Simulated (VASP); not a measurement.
Wanted: the native input for a VASP 6.6.1 run.

```yaml
Task: relaxation of cell and atoms
Functional: LDA
Potentials_or_basis: VASP PAW LDA potentials, release 64 (V_sv)
Cutoff: 500 eV
k_mesh: 13 × 13 × 13
Occupations: fermi-dirac, width 0.1 eV
Spin: no spin polarisation
Dipole_correction: no
Further_INCAR_settings: ALGO = Normal; EDIFF = 1e-07; IBRION = 2; EDIFFG = -0.01; NSW = 80; ISIF = 3
```

The structure of V lies in POSCAR:

```
V
1.0
    2.4625196618      0.0000000000      0.0000000000
    0.0000000000      2.4625196618      0.0000000000
    0.0000000000      0.0000000000      2.4625196618
V
1
Direct
    0.0000000000      0.0000000000      0.0000000000
```

This isn't the form of V at room conditions, which is bcc.

The input as run:

INCAR

```
  PREC = Accurate
  ENCUT = 500
  EDIFF = 1E-7
  ISMEAR = -1
  SIGMA = 0.1
  LREAL = False
  LASPH = True
  NELM = 120
  ALGO = Normal
  ISIF = 3
  LWAVE = False
  LCHARG = False
  GGA = CA
  IBRION = 2
  NSW = 80
  EDIFFG = -0.01
  GGA_COMPAT = False
  NELMIN = 4
```

KPOINTS

```
regular mesh
0
Gamma
  13 13 13
```

Potentials or basis: VASP PAW LDA potentials, release 64 (V_sv).

Command:

```bash
$ cat potpaw_LDA.64/V_sv/POTCAR > POTCAR
$ mpirun -np 1 vasp_std > vasp.out
```

Results of the run:

The relaxed volume is 13.54 Å³/atom, the relaxed cell is a = 2.384 Å, b = 2.384 Å, c = 2.384 Å, α = 90.00°, β = 90.00°, γ = 90.00° and the space group after relaxing (to 0.1 Å) is Pm-3m (No. 221). The energy gained by relaxing is 61.7 meV/atom, the ionic steps are 4 and the pressure after relaxing is 0.1 GPa. The band gap on the k mesh is zero (an odd number of electrons rules out a gap without spin polarisation).

It took 26 s on 1 thread of Intel Xeon 8481C (shared host), peak memory 0.13 GiB.
